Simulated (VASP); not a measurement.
A run of VASP 6.6.1 is set up as follows.

The input INCAR:

```
PREC = Accurate
ENCUT = 500
EDIFF = 1E-6
ISMEAR = 0
SIGMA = 0.01
LREAL = False
LASPH = True
NELM = 120
ALGO = Normal
ISIF = 2
LWAVE = False
LCHARG = True
GGA = PE
LELF = True
LVHAR = True
NBANDS = 11
GGA_COMPAT = False
```

KPOINTS

```
Automatic mesh
0
Gamma
  4 4 4
```

Contents of POSCAR:

```
AlAs
1.0
    0.0000000000      2.8000000000      2.8000000000
    2.8000000000      0.0000000000      2.8000000000
    2.8000000000      2.8000000000      0.0000000000
Al As
1 1
Direct
    0.0000000000      0.0000000000      0.0000000000
    0.2500000000      0.2500000000      0.2500000000
```

Potentials or basis: VASP PAW PBE potentials, release 64 (Al, As).

The run is started by

```sh
$ cat potpaw_PBE.64/Al/POTCAR potpaw_PBE.64/As/POTCAR > POTCAR
$ mpirun -np 1 vasp_std > vasp.out
```

Q: What does it give for the pressure?

A: 5.9 GPa.

Q: Estimate the band gap on the k mesh.

A: 1.35 eV, indirect (least direct gap 2.32 eV).

Caveat: the k points lie up to 0.49 Å⁻¹ apart. A k mesh can miss the band edges.

Cost: the PBE single point behind this (2 atoms in its input) needed 7.7 s of wall time on one MPI rank of Intel Xeon 6975P-C. The host was shared with other jobs, which can slow a run.
